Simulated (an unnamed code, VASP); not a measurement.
## Two plane-wave programs on Sn

```xyz
2
Lattice="-2.9563 2.9563 1.6247 2.9563 -2.9563 1.6247 2.9563 2.9563 -1.6247" Properties=species:S:1:pos:R:3 pbc="T T T"
Sn    0.0000    2.9563    0.8124
Sn    0.0000    0.0000    0.0000
```

Alike in both runs: functional PBE; k mesh 14 × 14 × 14; occupations methfessel-paxton of order 1, width 0.1 eV; no spin polarisation.

The unnamed code relaxed the structure, and its values are those at the end. VASP's run is a single point on that final structure, the one shown.

|  | VASP | unnamed code |
| --- | --- | --- |
| version | VASP 6.6.1 | unnamed code |
| potentials or method | VASP PAW PBE potentials, release 64 (Sn_d) | plane-wave PAW DFT |
| plane-wave cutoff (eV) | 500 | 420 |
| valence electrons in the cell | 28 | 28 |

|  | VASP | unnamed code | unnamed code less VASP |
| --- | --- | --- | --- |
| pressure (GPa) | 0.0 | 0.0 | +0.05 |

Cost of the runs:

|  | unnamed code | VASP |
| --- | --- | --- |
| wall time | 17 s | not given |
| run on | 2 threads | 1 core |
| processor | AMD EPYC 7R13 (Zen 3) | virtual AMD Turin |
| launch command | `dft run input.yaml --threads 2 --pin off --max-ram 30146MiB --backend cpu --events-out ev --progress --plain --runs-dir out` | `mpirun -np 1 vasp_std > vasp.out` |

Each run was timed once on a shared host, so it is rough. The unnamed code's time covers its whole relaxation, of 6 steps. The unnamed code was a development build.
